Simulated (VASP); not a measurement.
Crystal: Be.

```xyz
4
Lattice="-1.5751 0.0296 -1.5815 -1.5769 -3.1125 1.6425 -1.6345 3.1109 1.5818" Properties=species:S:1:pos:R:3 pbc="T T T"
Be    0.0477    0.0635    0.0708
Be   -1.5775   -1.5888    0.0057
Be   -1.6925    1.5794   -0.0298
Be   -1.5644   -0.0261    1.5961
```

| Property | Result |
| --- | --- |
| Program | VASP 6.6.1 |
| Task | relaxation of cell and atoms |
| Functional | PBE |
| Potentials or basis | VASP PAW PBE potentials, release 64 (Be) |
| Cutoff | 600 eV |
| k mesh | 10 × 6 × 6 |
| Occupations | gaussian, width 0.2 eV |
| Spin | no spin polarisation |

At the start: pressure 0.9 GPa; volume 7.90 Å³/atom.

Problem. Where does the relaxation end?

Solution. Over 8 steps the energy falls by 35.8 meV/atom and the volume is 7.89 Å³/atom (-0.1 %); space group P1 (No. 1, to 0.1 Å) before, Fm-3m (No. 225, to 0.1 Å).

Step by step:
```csv
step,energy change (eV),largest force (eV/Å),pressure (GPa),volume (Å³)
1,0.0000,1.0746,0.91,31.60
2,-0.1082,0.4534,-0.82,31.80
3,-0.1219,0.3334,-1.22,31.89
4,-0.1221,0.3242,-1.25,31.90
5,-0.1372,0.1569,-0.30,31.61
6,-0.1405,0.1300,0.47,31.40
7,-0.1428,0.0538,0.07,31.50
8,-0.1431,0.0235,-0.15,31.56
```

Final structure:
```
CELL_PARAMETERS angstrom
-1.58342 0.00095 -1.58323
-1.58132 -3.14984 1.58406
-1.58330 3.14904 1.58028
ATOMIC_POSITIONS crystal
Be 0.00023 0.99977 0.00054
Be 0.49963 0.50015 0.99957
Be 0.49982 0.00002 0.50013
Be 0.00032 0.50006 0.49976
```

Run time: the PBE cell relaxation behind this (4 atoms in its input) took 2.8 min on one MPI rank of Intel Xeon 8481C. Launch command: `mpirun -np 1 vasp_std > vasp.out`. The host was shared, so the time is rough.
